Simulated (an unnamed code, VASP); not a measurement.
## CdS: VASP beside the unnamed code

POSCAR

```
CdS
1.0
    4.2611695877      0.0000000000      0.0000000000
   -2.1305847939      3.6902811128      0.0000000000
    0.0000000000      0.0000000000      5.8041729400
Cd S
1 1
Direct
    0.0000000000      0.0000000000      0.4426919200
    0.6666666667      0.3333333333      0.4343080800
```

The input INCAR.step1:

```
PREC     = Accurate       # precision mode
ENCUT    = 600            # plane-wave cutoff, eV
EDIFF    = 1E-5           # SCF threshold, eV
ISMEAR   = -1             # smearing method
SIGMA    = 0.05           # smearing width, eV
LREAL    = False          # projectors in reciprocal space
LASPH    = True           # aspherical terms in the spheres
NELM     = 80             # most SCF steps
ALGO     = Normal         # electronic algorithm
LWAVE    = True           # write WAVECAR
LCHARG   = False          # write CHGCAR
GGA      = PE             # functional
NBANDS   = 16             # bands
```

The input INCAR.step2:

```
PREC     = Accurate       # precision mode
ENCUT    = 600            # plane-wave cutoff, eV
EDIFF    = 1E-6           # SCF threshold, eV
ISMEAR   = -1             # smearing method
SIGMA    = 0.05           # smearing width, eV
LREAL    = False          # projectors in reciprocal space
LASPH    = True           # aspherical terms in the spheres
NELM     = 80             # most SCF steps
ALGO     = Normal         # electronic algorithm
ISIF     = 3              # what is computed and relaxed
LWAVE    = False          # write WAVECAR
LCHARG   = False          # write CHGCAR
GGA      = PE             # functional
LHFCALC  = True           # exact exchange
AEXX     = 1.0            # exact-exchange fraction
ALDAC    = 0.0          
AGGAC    = 0.0          
PRECFOCK = Normal       
IBRION   = 2              # ionic algorithm
NSW      = 60             # ionic steps
EDIFFG   = -0.01          # ionic threshold
ISTART   = 1
```

KPOINTS

```
Automatic mesh
0
Gamma
  4 4 3
```

The input input:

```
crystal:
  lattice:
    - [4.2611695877, 0.0, 0.0]
    - [-2.1305847939, 3.6902811128, 0.0]
    - [0.0, 0.0, 5.80417294]
  atoms:
    - { symbol: Cd, position: [0.0, 0.0, 0.44269192] }
    - { symbol: S, position: [0.6666666667, 0.3333333333, 0.43430808] }
hamiltonian:
  xc: hf
  pseudopotentials: { kind: paw }
kpoints:
  mp_grid: { grid: [4, 4, 3] }
scf:
  occupations: { method: fermi_dirac, width: 0.05 }
output:
  forces: true
  stress: true
  eigenvalues: true
relax:
  f_tol: 0.01
  max_steps: 40
  cell: { stress_tol: 0.05 }
```

Alike in both runs: task relaxation of cell and atoms; functional HF; k mesh 4 × 4 × 3; occupations fermi-dirac, width 0.05 eV; no spin polarisation.

```csv
,VASP,unnamed code
version,VASP 6.6.1,unnamed code
potentials or method,"VASP PAW PBE potentials, release 64 (Cd, S)",unnamed-code PAW
plane-wave cutoff (eV),600,420
valence electrons in the cell,18,26
```

|  | VASP | unnamed code | unnamed code less VASP |
| --- | --- | --- | --- |
| gap on the k mesh at the Fermi level, each at its own relaxed structure (eV) | 8.33 | 8.39 | +0.061 |
| relaxed volume (Å³/atom) | 45.72 | 64.08 | +18.369 |
| relaxed cell length with the largest relative difference (Å) | 5.662 | 7.909 | +2.2479 |

VASP's potentials were made for PBE, not for HF. One of these differences is far larger than is usual between the two programs; its cause wasn't traced. VASP's potentials hold 18 valence electrons a cell and the unnamed code's 26, so a difference there can come from the potentials and not from the codes.

The k mesh is coarse, so the values compare programs but aren't converged. Noted on the unnamed code's run: the volume moved by over 15 %; odd divisions of the mesh miss points on the zone boundary, where band edges often lie, so the gap on the mesh can be too wide; the plane-wave basis is chosen anew once the cell has moved, so the energies of steps on either side of that aren't comparable.

How long it took:

- unnamed code: 186 s of wall time on 1 NVIDIA H100 GPU, with 2 threads of an AMD EPYC 7R13 (Zen 3).

Each time is that of a single run on a host shared with other jobs, which can slow it. The unnamed code's time covers its whole relaxation, of 19 steps. The unnamed code was a development build.
